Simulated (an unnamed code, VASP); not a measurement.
## One calculation of Sb, two programs

Contents of INCAR:

```
PREC = Accurate
ENCUT = 520
EDIFF = 1E-6
ISMEAR = -1
SIGMA = 0.02
LREAL = False
LASPH = True
NELM = 60
ALGO = Normal
ISIF = 2
LWAVE = False
LCHARG = True
LDIPOL = True
IDIPOL = 3
DIPOL = 0.5 0.5 0.327
GGA = PE
LELF = True
LVHAR = True
LVACPOTAV = True
NBANDS = 18
```

The input KPOINTS:

```
Automatic mesh
0
Gamma
  6 6 1
```

Contents of POSCAR:

```
Sb
1.0
    5.1037682625      0.0000000000      0.0000000000
    0.0000000000      4.2188760407      0.0000000000
    0.0000000000      0.0000000000     29.0216962420
Sb
4
Direct
    0.0577054415      0.0000000000      0.3752020112
    0.4422945585      0.5000000000      0.3752020112
    0.5577054415      0.5000000000      0.2794806043
    0.9422945585      0.0000000000      0.2794806043
```

Input for the unnamed code:

```yaml
crystal:
  lattice:
    - [5.1037682625, 0.0, 0.0]
    - [0.0, 4.2188760407, 0.0]
    - [0.0, 0.0, 29.021696242]
  atoms:
    - { symbol: Sb, position: [0.0577054415, 0.0, 0.3752020112] }
    - { symbol: Sb, position: [0.4422945585, 0.5, 0.3752020112] }
    - { symbol: Sb, position: [0.5577054415, 0.5, 0.2794806043] }
    - { symbol: Sb, position: [0.9422945585, 0.0, 0.2794806043] }
  periodic: [true, true, false]
kpoints:
  mp_grid: { grid: [6, 6, 1] }
  band_path:
    path:
      - [0.0, 0.0, 0.0]
      - [0.5, 0.0, 0.0]
      - [0.5, 0.5, 0.0]
      - [0.0, 0.5, 0.0]
      - [0.4, 0.0, 0.0]
      - [0.38151, 0.0, 0.0]
    npoints: 1
hamiltonian:
  xc: pbe
scf:
  occupations: { method: fermi_dirac, width: 0.02 }
  n_extra_bands: 5
output:
  forces: true
  stress: true
  eigenvalues: true
  write_density: true
  write_potential: true
  elf: true
  volumetric_format: npy
```

Change from the starting cell: hydrostatic strain -0.5%.

Alike in both runs: task single point; functional PBE; k mesh 6 × 6 × 1; occupations fermi-dirac, width 0.02 eV; no spin polarisation.

```csv
,VASP,unnamed code
version,VASP 6.6.1,unnamed code
potentials or method,"VASP PAW PBE potentials, release 64 (Sb)","plane waves, PAW"
plane-wave cutoff (eV),520,420
valence electrons in the cell,20,60
```

The unnamed code gave:

| Property | Result |
| --- | --- |
| rms of the force components (eV/Å) | 0.149 |

Question: Which values does VASP return?

Answer: rms of the force components (eV/Å): 0.180.

Atom by atom the forces differ by 0.031 eV/Å (rms over components). The functional is the same, so the differences come from potentials, cutoffs and numerics. VASP's potentials hold 20 valence electrons a cell and the unnamed code's 60, so a difference there can come from the potentials and not from the codes.

Spin-orbit coupling is off throughout.

Time and hardware:

- unnamed code: 10 s of wall time on 4 threads of an Arm Neoverse V1, started by `dft run input.yaml --threads 4 --pin off --max-ram 5529MiB --backend cpu --events-out ev --progress --plain --runs-dir out`.

Each time is that of a single run on a host shared with other jobs, which can slow it. A time includes anything else that the run computed. The unnamed code was a development build.
